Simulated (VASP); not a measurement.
CdS:

```xyz
2
Lattice="0.0000 2.9200 2.9200 2.9200 0.0000 2.9200 2.9200 2.9200 0.0000" Properties=species:S:1:pos:R:3 pbc="T T T"
Cd    0.0000    0.0000    0.0000
S     1.4600    1.4600    1.4600
```

| Item | Value |
| --- | --- |
| Program | VASP 6.6.1 |
| Task | relaxation of cell and atoms |
| Functional | r2SCAN |
| Potentials or basis | VASP PAW PBE potentials, release 64 (Cd, S) |
| Cutoff | 550 eV |
| k mesh | 8 × 8 × 8 |
| Occupations | gaussian, width 0.02 eV |
| Spin | no spin polarisation |

At the start: pressure 1.5 GPa; volume 24.90 Å³/atom.

Task: Where does the relaxation end?

Result: Over 3 steps the energy falls by 2.9 meV/atom and the volume is 25.50 Å³/atom (+2.4 %); space group F-43m (No. 216, to 0.1 Å) before and after.

The path:
```
step  energy change (eV)  largest force (eV/Å)  pressure (GPa)  volume (Å³)
   1              0.0000                0.0000            1.54        49.79
   2             -0.0047                0.0000           -0.60        51.54
   3             -0.0057                0.0000            0.00        51.01
```

Final structure:
```xyz
2
Lattice="0.0000 2.9436 2.9436 2.9436 0.0000 2.9436 2.9436 2.9436 0.0000" Properties=species:S:1:pos:R:3 pbc="T T T"
Cd    0.0000    0.0000    0.0000
S     1.4718    1.4718    1.4718
```

Caveat: the PAW data sets were made with another functional, which shifts forces and pressure a little.

Run time: the r2SCAN cell relaxation behind this (2 atoms in its input) took 3.6 min of wall time on one MPI rank of Intel Xeon (Emerald Rapids). The command was `mpirun -np 1 vasp_std > vasp.out`. The host was shared with other jobs, which can slow a run.
